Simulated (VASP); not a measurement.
# MgI2 (P-3m1) in VASP: notebook, part 2 of 2

VASP 6.6.1. Earlier steps stand in the parts before.

## Step 4: Single point, PBEsol

This run uses another cell than the first one, of 34.58 Å³/atom.

File INCAR:

```
ALGO = Normal
EDIFF = 1E-6
ENCUT = 600
GGA = PS
GGA_COMPAT = False
ISIF = 2
ISMEAR = 0
LASPH = True
LCHARG = False
LREAL = False
LWAVE = False
NBANDS = 15
NELM = 120
PREC = Accurate
SIGMA = 0.01
```

File KPOINTS:

```
k-points
0
Gamma
  6 6 4
```

File POSCAR:

```
MgI2
1.0
    4.1300349228      0.0000000000      0.0000000000
   -2.0650174614      3.5767151617      0.0000000000
    0.0000000000      0.0000000000      7.0219488644
Mg I
1 2
Direct
    0.0000000000      0.0000000000      0.0000000000
    0.3333333333      0.6666666667      0.2376775554
    0.6666666667      0.3333333333      0.7623224446
```

Potentials or basis: VASP PAW PBE potentials, release 64 (Mg, I).

Command:

```
$ cat potpaw_PBE.64/Mg/POTCAR potpaw_PBE.64/I/POTCAR > POTCAR
$ mpirun -np 1 vasp_std > vasp.out
```

OUTCAR:

```text
EDIFF = 1E-6
   ENCUT = 600
   GGA = PS
   ISIF = 2
   ISMEAR = 0
   LASPH = True
   LREAL = False
   NELM = 120
   PREC = Accurate

 ion  position               nearest neighbor table
   1  0.000  0.000  0.000-   2 2.91   3 2.91   3 2.91   2 2.91   3 2.91   2 2.91
   2  0.333  0.667  0.238-   1 2.91   1 2.91   1 2.91
   3  0.667  0.333  0.762-   1 2.91   1 2.91   1 2.91

  LATTYP: Found a hexagonal cell.
 ALAT       =     4.1300349228
 C/A-ratio  =     1.7002153724

  Lattice vectors:

 A1 = (   4.1300349228,   0.0000000000,   0.0000000000)
 A2 = (  -2.0650174614,   3.5767151617,   0.0000000000)
 A3 = (   0.0000000000,   0.0000000000,   7.0219488644)

Analysis of symmetry for initial positions (statically):
=====================================================================
 Subroutine PRICEL returns:
 Original cell was already a primitive cell.

 Routine SETGRP: Setting up the symmetry group for a
 hexagonal supercell.

 Subroutine GETGRP returns: Found 12 space group operations
 (whereof 12 operations were pure point group operations)
 out of a pool of 24 trial point group operations.

The static configuration has the point symmetry D_3d.

Analysis of symmetry for dynamics (positions and initial velocities):
=====================================================================
 Subroutine PRICEL returns:
 Original cell was already a primitive cell.

 Routine SETGRP: Setting up the symmetry group for a
 hexagonal supercell.

 Subroutine GETGRP returns: Found 12 space group operations
 (whereof 12 operations were pure point group operations)
 out of a pool of 24 trial point group operations.

The dynamic configuration has the point symmetry D_3d.

 Subroutine INISYM returns: Found 12 space group operations
 (whereof 12 operations are pure point group operations),
 and found     1 'primitive' translations
[... 122 lines left out ...]
   LHFCALC =     F    Hartree Fock is set to
   AEXX    =    0.0000 exact exchange contribution
   IVDW    =     0    specifies the selected vdW correction
   LEPSILON=     F    determine dielectric tensor
   LRPA    =     F    only Hartree local field effects (RPA)
 non-spin polarized calculation
 Gauss-broadening in eV      SIGMA  =   0.01
  energy-cutoff  :      600.00
  volume of cell :      103.73
 maximum number of plane-waves:      3486
 NGX is ok and might be reduce to    36

 number of electron      16.0000000 magnetization

 Free energy of the ion-electron system (eV)
  ---------------------------------------------------
  ext. energy  EPLUGINS =         0.00000000
  ---------------------------------------------------
  free energy    TOTEN  =        -8.42236683 eV

  energy without entropy =       -8.42236683  energy(sigma->0) =       -8.42236683

 E-fermi :   2.1421     XC(G=0):  -8.2992

 val. band max:        2.0652706498   @ k =   0.0000   0.0000   0.0000
 cond. band min:       5.6008331225   @ k =   0.5000  -0.0000   0.2500
 fundamental gap:      3.5355624727
 Fermi energy:         2.1420872228

 k-point     1 :       0.0000    0.0000    0.0000
  band No.  band energies     occupation
      1     -10.0091      2.00000
      2      -9.3289      2.00000
      3      -1.4407      2.00000
      4       1.7028      2.00000
      5       1.7028      2.00000
      6       2.0031      2.00000
      7       2.0653      2.00000
      8       2.0653      2.00000
      9       5.7558      0.00000
     10       6.8156      0.00000
     11       8.7940      0.00000
     12       8.7940      0.00000
     13       9.3500      0.00000
     14      10.2023      0.00000
[... 401 lines left out ...]
      2      -9.1093      2.00000
      3      -1.1188      2.00000
      4      -0.6737      2.00000
      5      -0.6737      2.00000
      6      -0.1198      2.00000
      7       1.4913      2.00000
      8       1.4913      2.00000
      9       6.8759      0.00000
     10       7.7918      0.00000
     11       7.7918      0.00000
     12       9.3467      0.00000
     13      10.4612      0.00000
     14      10.6112      0.00000
     15      10.8497      0.00000

------------------------ aborting loop because EDIFF is reached ----------------------------------------

  FORCE on cell =-STRESS in cart. coord.  units (eV):
  Direction    XX          YY          ZZ          XY          YZ          ZX
  --------------------------------------------------------------------------------------
  -------------------------------------------------------------------------------------
  Total       -0.0137386     -0.0137386     -0.0180910      0.0000000     -0.0000000     -0.0000000
  in kB       -0.2122054     -0.2122054     -0.2794335      0.0000000     -0.0000000     -0.0000000
  external PRESSURE =      -0.2346148 kB  Pullay stress =       0.0000000 kB

 VOLUME and BASIS-vectors are now :
 -----------------------------------------------------------------------------
  energy-cutoff  :      600.00
  volume of cell :      103.73
      direct lattice vectors                 reciprocal lattice vectors
     4.130034923  0.000000000  0.000000000     0.242128703  0.139793072  0.000000000
    -2.065017461  3.576715162  0.000000000     0.000000000  0.279586144  0.000000000
     0.000000000  0.000000000  7.021948864     0.000000000  0.000000000  0.142410607

 POSITION                                       TOTAL-FORCE (eV/Angst)
 -----------------------------------------------------------------------------------
      0.00000      0.00000      0.00000        -0.000000      0.000000      0.000000
     -0.00000      2.38448      1.66896         0.000000      0.000000     -0.005747
      2.06502      1.19224      5.35299        -0.000000      0.000000      0.005747
 -----------------------------------------------------------------------------------
    total drift:                                0.000000     -0.000000     -0.000000

  FREE ENERGIE OF THE ION-ELECTRON SYSTEM (eV)
  ---------------------------------------------------
  free  energy   TOTEN  =        -8.4223668304 eV

  energy  without entropy=       -8.4223668304  energy(sigma->0) =       -8.42236683
```

stdout:

```text
POSCAR found type information on POSCAR MgI
 POSCAR found :  2 types and       3 ions
 scaLAPACK will be used
 -----------------------------------------------------------------------------
|                                                                             |
|                                                                             |
|     You enforced a specific xc type in the INCAR file but a different       |
|     I HOPE YOU KNOW WHAT YOU ARE DOING!                                     |
|                                                                             |
 -----------------------------------------------------------------------------

 LDA part: xc-table for (Slater+PW92), standard interpolation
 POSCAR, INCAR and KPOINTS ok, starting setup
 FFT: planning ... GRIDC
 FFT: planning ... GRID_SOFT
 FFT: planning ... GRID
 WAVECAR not read
 entering main loop
```

Wall time 50 s (1 thread of Intel Xeon 8481C, shared host); peak memory 0.27 GiB.

Results:

| Property | Result |
| --- | --- |
| Free energy | -8.4224 eV |
| Pressure | 0.0 GPa |
| Largest force | 0.006 eV/Å |
| Band gap on the k mesh | 3.54 eV (least direct gap 3.69 eV) |

Forces on the atoms (eV/Å):
```
Mg   0.000  0.000  0.000
I    0.000  0.000 -0.006
I    0.000  0.000  0.006
```

Levels at points of the mesh, in eV from the valence-band top:
```csv
k point,band 4,band 5,band 6,band 7,band 8,band 9,band 10,band 11,band 12,band 13
"(0.00, 0.00, 0.00)",-0.36,-0.36,-0.06,0.00,0.00,3.69,4.75,6.73,6.73,7.28
"(0.50, 0.00, 0.00)",-2.88,-1.80,-1.31,-0.86,-0.42,3.64,5.27,5.46,7.03,7.83
"(0.00, 0.00, 0.50)",-1.38,-0.29,-0.29,-0.08,-0.08,4.64,4.81,6.58,6.58,7.86
"(0.50, 0.00, 0.50)",-3.19,-1.18,-1.17,-0.78,-0.61,3.54,5.15,5.56,6.03,7.71
```

Caveat: the PAW data sets were made with another functional, which shifts forces and pressure a little; spin-orbit coupling is left out, which moves the levels of the heavy elements; this functional lacks dispersion, which binds layers or chains, so the pressure and a relaxed spacing across them are unreliable.

## Step 5: Single point, PBEsol

This run uses another cell than the first one, of 34.58 Å³/atom.

File INCAR:

```
SYSTEM = MgI2
PREC = Accurate
ENCUT = 600
EDIFF = 1E-6
ISMEAR = 0
SIGMA = 0.01
LREAL = .FALSE.
LASPH = .TRUE.
NELM = 120
ALGO = Normal
ISIF = 2
LWAVE = .FALSE.
LCHARG = .FALSE.
GGA = PS
NBANDS = 15
GGA_COMPAT = .FALSE.
```

File KPOINTS:

```
Automatic mesh
0
G
  6 6 4
  0 0 0
```

POSCAR is that of step 4.

Command:

```
$ cat potpaw_PBE.64/Mg/POTCAR potpaw_PBE.64/I/POTCAR > POTCAR
$ mpirun -np 1 vasp_std > vasp.out
```

It used 31 s of CPU time on 1 thread of Intel(R) Xeon(R) Processor (Emerald Rapids) (shared host).

It converged, with:

* Free energy: -8.4224 eV
* Pressure: 0.0 GPa
* Largest force: 0.006 eV/Å
* Band gap on the k mesh: 3.54 eV (least direct gap 3.69 eV)

Forces in eV/Å, atoms in the order of the input:
```
Mg   0.000  0.000  0.000
I    0.000  0.000 -0.006
I    0.000  0.000  0.006
```

Levels at points of the mesh, in eV from the valence-band top:
```
           k point  band 5  band 6  band 7  band 8  band 9  band 10  band 11  band 12
(0.00, 0.00, 0.00)   -0.36   -0.06    0.00    0.00    3.69     4.75     6.73     6.73
(0.50, 0.00, 0.00)   -1.80   -1.31   -0.86   -0.42    3.64     5.27     5.46     7.03
(0.00, 0.00, 0.50)   -0.29   -0.29   -0.08   -0.08    4.64     4.81     6.58     6.58
(0.50, 0.00, 0.50)   -1.18   -1.17   -0.78   -0.61    3.54     5.15     5.56     6.03
```

Caveat: the PAW data sets were made with another functional, which shifts forces and pressure a little; spin-orbit coupling is left out, which moves the levels of the heavy elements; this functional lacks dispersion, which binds layers or chains, so the pressure and a relaxed spacing across them are unreliable. As with any semilocal functional, this PBEsol gap is likely too small.

## Step 6: Overview

| cell | gap on the mesh (eV) | pressure (GPa) | largest force (eV/Å) |
| --- | --- | --- | --- |
| a = 3.739, b = 3.739, c = 6.032 Å, angles 90.0, 90.0, 120.0°, 3 atoms, atomic positions A | 2.59 | 15.1 | 0.01 |
| a = 3.897, b = 3.897, c = 6.229 Å, angles 90.0, 90.0, 120.0°, 3 atoms, atomic positions B | 2.99 | 7.0 | - |
| a = 4.130, b = 4.130, c = 7.022 Å, angles 90.0, 90.0, 120.0°, 3 atoms, atomic positions C | 3.54 | 0.0 | 0.01 |

Alike in all rows: task single point; level PBEsol; potentials or basis VASP PAW PBE potentials, release 64 (Mg, I); no spin polarisation; k mesh 6 × 6 × 4; cutoff (eV) 600; smearing gaussian 0.01 eV.

Caveats: the PAW data sets were made with another functional, which shifts forces and pressure a little; spin-orbit coupling is left out, which moves the levels of the heavy elements; the cell stands under pressure (at least some runs); this functional lacks dispersion, which binds layers or chains, so the pressure and a relaxed spacing across them are unreliable (at least some runs).

Total energies depend on the potentials used, so only differences within one code and one set of settings carry meaning.
